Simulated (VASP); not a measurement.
# BeAg (Pm-3m) in VASP: single point with PBE

Aim: the single point of BeAg with PBE.

Everything below comes from runs of VASP 6.6.1. Logs are shortened: lines on timing, memory, paths and dates and some standing lists are left out, and cuts for length are marked.

**1. The cell of the first run**

The structure is cubic, space group Pm-3m (No. 221). The conventional cell has a = 3.068 Å, b = 3.068 Å, c = 3.068 Å, α = 90.00°, β = 90.00°, γ = 90.00°. Within 3.5 Å of Ag (site symmetry m-3m) lie 8 Be at 2.66 Å and 6 Ag at 3.07 Å. Be (site symmetry m-3m) has 8 Ag at 2.66 Å and 6 Be at 3.07 Å within 3.5 Å.

**2. Single point, PBE**

Contents of INCAR:

```
PREC = Accurate ; ENCUT = 600
EDIFF = 1E-6 ; ISMEAR = 0
SIGMA = 0.05 ; LREAL = False
LASPH = True ; NELM = 120
ALGO = Normal ; ISIF = 2
LWAVE = False ; LCHARG = False
GGA = PE ; NBANDS = 14
GGA_COMPAT = False
```

Contents of KPOINTS:

```
Automatic mesh
0
Gamma
  6 6 6
```

Contents of POSCAR:

```
BeAg
1.0
    3.0675710000      0.0000000000      0.0000000000
    0.0000000000      3.0675710000      0.0000000000
    0.0000000000      0.0000000000      3.0675710000
Ag Be
1 1
Direct
    0.0000000000      0.0000000000      0.0000000000
    0.5000000000      0.5000000000      0.5000000000
```

Potentials or basis: VASP PAW PBE potentials, release 64 (Ag, Be).

Started as:

```console
> cat potpaw_PBE.64/Ag/POTCAR potpaw_PBE.64/Be/POTCAR > POTCAR
> mpirun -np 1 vasp_std > vasp.out
```

OUTCAR:

```text
PREC = Accurate
   ENCUT = 600
   EDIFF = 1E-6
   ISMEAR = 0
   LREAL = False
   LASPH = True
   NELM = 120
   ISIF = 2
   GGA = PE

 ion  position               nearest neighbor table
   1  0.000  0.000  0.000-   2 2.66   2 2.66   2 2.66   2 2.66   2 2.66   2 2.66   2 2.66   2 2.66

   2  0.500  0.500  0.500-   1 2.66   1 2.66   1 2.66   1 2.66   1 2.66   1 2.66   1 2.66   1 2.66

  LATTYP: Found a simple cubic cell.
 ALAT       =     3.0675710000

  Lattice vectors:

 A1 = (   3.0675710000,   0.0000000000,   0.0000000000)
 A2 = (   0.0000000000,   3.0675710000,   0.0000000000)
 A3 = (   0.0000000000,   0.0000000000,   3.0675710000)

Analysis of symmetry for initial positions (statically):
=====================================================================
 Subroutine PRICEL returns:
 Original cell was already a primitive cell.

 Routine SETGRP: Setting up the symmetry group for a
 simple cubic supercell.

 Subroutine GETGRP returns: Found 48 space group operations
 (whereof 48 operations were pure point group operations)
 out of a pool of 48 trial point group operations.

The static configuration has the point symmetry O_h .

Analysis of symmetry for dynamics (positions and initial velocities):
=====================================================================
 Subroutine PRICEL returns:
 Original cell was already a primitive cell.

 Routine SETGRP: Setting up the symmetry group for a
 simple cubic supercell.

 Subroutine GETGRP returns: Found 48 space group operations
 (whereof 48 operations were pure point group operations)
 out of a pool of 48 trial point group operations.

The dynamic configuration has the point symmetry O_h .

 Subroutine INISYM returns: Found 48 space group operations
 (whereof 48 operations are pure point group operations),
 and found     1 'primitive' translations

----------------------------------------------------------------------------------------

                                     Primitive cell

  volume of cell :      28.8658

  direct lattice vectors                    reciprocal lattice vectors
     3.067571000  0.000000000  0.000000000     0.325990825  0.000000000  0.000000000
     0.000000000  3.067571000  0.000000000     0.000000000  0.325990825  0.000000000
     0.000000000  0.000000000  3.067571000     0.000000000  0.000000000  0.325990825

  length of vectors
     3.067571000  3.067571000  3.067571000     0.325990825  0.325990825  0.325990825

  position of ions in fractional coordinates (direct lattice)
     0.000000000  0.000000000  0.000000000
[... 84 lines left out ...]
   NELECT =      13.0000    total number of electrons
   NUPDOWN=      -1.0000    fix difference up-down
   EMIN   =  10.00;   EMAX   =-10.00  energy-range for DOS
   EFERMI =   0.00;   METHOD = LEGACY
   ISMEAR =     0;   SIGMA  =   0.05  broadening in eV -4-tet -1-fermi 0-gaus
   EFERMI_NEDOS =   21; number of points for ismear=-14 and -15
   IALGO  =     38    algorithm
   IMIX   =      4    mixing-type and parameters
     AMIX     =   0.40;   BMIX     =  1.00
     AMIX_MAG =   1.60;   BMIX_MAG =  1.00
  volume/ion in A,a.u.               =      14.43        97.40
  Fermi-wavevector in a.u.,A,eV,Ry     =   1.254858  2.371338 21.424674  1.574669
  Thomas-Fermi vector in A             =   2.388643
   LORBIT       =      0    0 simple, 1 ext, 2 COOP (PROOUT), +10 PAW based schemes
   GGA     = PE    functional components
   LHFCALC =     F    Hartree Fock is set to
   AEXX    =    0.0000 exact exchange contribution
   IVDW    =     0    specifies the selected vdW correction
   LEPSILON=     F    determine dielectric tensor
   LRPA    =     F    only Hartree local field effects (RPA)
 non-spin polarized calculation
 Gauss-broadening in eV      SIGMA  =   0.05
  energy-cutoff  :      600.00
  volume of cell :       28.87
 maximum number of plane-waves:       992
 NGX is ok and might be reduce to    28

 number of electron      13.0000000 magnetization

 Free energy of the ion-electron system (eV)
  ---------------------------------------------------
  ext. energy  EPLUGINS =         0.00000000
  ---------------------------------------------------
  free energy    TOTEN  =        -5.98333673 eV

  energy without entropy =       -5.98273446  energy(sigma->0) =       -5.98303559

 E-fermi :   6.9020     XC(G=0): -11.0785

 val. band max:        6.6740922931   @ k =   0.3333   0.3333   0.0000
 cond. band min:       6.9508827807   @ k =   0.5000   0.3333   0.3333
 fundamental gap:      0.2767904876
 Fermi energy:         6.9019865483

 k-point     1 :       0.0000    0.0000    0.0000
  band No.  band energies     occupation
      1      -1.7406      2.00000
      2       0.9357      2.00000
      3       0.9357      2.00000
      4       2.5464      2.00000
      5       2.5464      2.00000
      6       2.5464      2.00000
      7      11.1666      0.00000
      8      11.1666      0.00000
      9      11.1666      0.00000
     10      18.0592      0.00000
     11      18.0592      0.00000
     12      18.4059      0.00000
     13      26.2852      0.00000
     14      26.2852      0.00000
[... 309 lines left out ...]
      1       0.5929      2.00000
      2       0.5929      2.00000
      3       0.5929      2.00000
      4       3.1554      2.00000
      5       3.1554      2.00000
      6      10.0062      0.00000
      7      10.8241      0.00000
      8      10.8241      0.00000
      9      10.8241      0.00000
     10      10.9354      0.00000
     11      10.9354      0.00000
     12      10.9354      0.00000
     13      14.8512      0.00000
     14      32.3926      0.00000

------------------------ aborting loop because EDIFF is reached ----------------------------------------

  FORCE on cell =-STRESS in cart. coord.  units (eV):
  Direction    XX          YY          ZZ          XY          YZ          ZX
  --------------------------------------------------------------------------------------
  -------------------------------------------------------------------------------------
  Total       -1.9850707     -1.9850707     -1.9850707      0.0000000      0.0000000     -0.0000000
  in kB     -110.1799801   -110.1799801   -110.1799801      0.0000000      0.0000000     -0.0000000
  external PRESSURE =    -110.1799801 kB  Pullay stress =       0.0000000 kB

 VOLUME and BASIS-vectors are now :
 -----------------------------------------------------------------------------
  energy-cutoff  :      600.00
  volume of cell :       28.87
      direct lattice vectors                 reciprocal lattice vectors
     3.067571000  0.000000000  0.000000000     0.325990825  0.000000000  0.000000000
     0.000000000  3.067571000  0.000000000     0.000000000  0.325990825  0.000000000
     0.000000000  0.000000000  3.067571000     0.000000000  0.000000000  0.325990825

 POSITION                                       TOTAL-FORCE (eV/Angst)
 -----------------------------------------------------------------------------------
      0.00000      0.00000      0.00000         0.000000      0.000000      0.000000
      1.53379      1.53379      1.53379         0.000000      0.000000      0.000000
 -----------------------------------------------------------------------------------
    total drift:                               -0.000000     -0.000000     -0.000000

  FREE ENERGIE OF THE ION-ELECTRON SYSTEM (eV)
  ---------------------------------------------------
  free  energy   TOTEN  =        -5.9833367275 eV

  energy  without entropy=       -5.9827344574  energy(sigma->0) =       -5.98303559
```

stdout:

```text
POSCAR found type information on POSCAR AgBe
 POSCAR found :  2 types and       2 ions
 scaLAPACK will be used
 LDA part: xc-table for (Slater+PW92), standard interpolation
 POSCAR, INCAR and KPOINTS ok, starting setup
 FFT: planning ... GRIDC
 FFT: planning ... GRID_SOFT
 FFT: planning ... GRID
 WAVECAR not read
 entering main loop
```

Wall time 8 s (1 thread of Intel Xeon (Emerald Rapids), shared host); peak memory 0.16 GiB.

What came out:

* Free energy: -5.9833 eV
* Pressure: -11.0 GPa
* Band gap on the k mesh: zero (an odd number of electrons rules out a gap without spin polarisation)

Levels at points of the mesh, in eV from the Fermi level:
```tsv
k point	band 4	band 5	band 6	band 7	band 8	band 9
(0.00, 0.00, 0.00)	-4.36	-4.36	-4.36	4.26	4.26	4.26
(0.50, 0.00, 0.00)	-5.07	-4.56	-4.29	-2.39	7.63	7.63
(0.50, 0.50, 0.00)	-4.84	-3.78	-1.80	-1.80	2.38	2.59
(0.50, 0.50, 0.50)	-3.75	-3.75	3.10	3.92	3.92	3.92
```

Caveat: the cell stands under tension.

The gap in the log of VASP goes by the Fermi energy; the results here count the filled bands.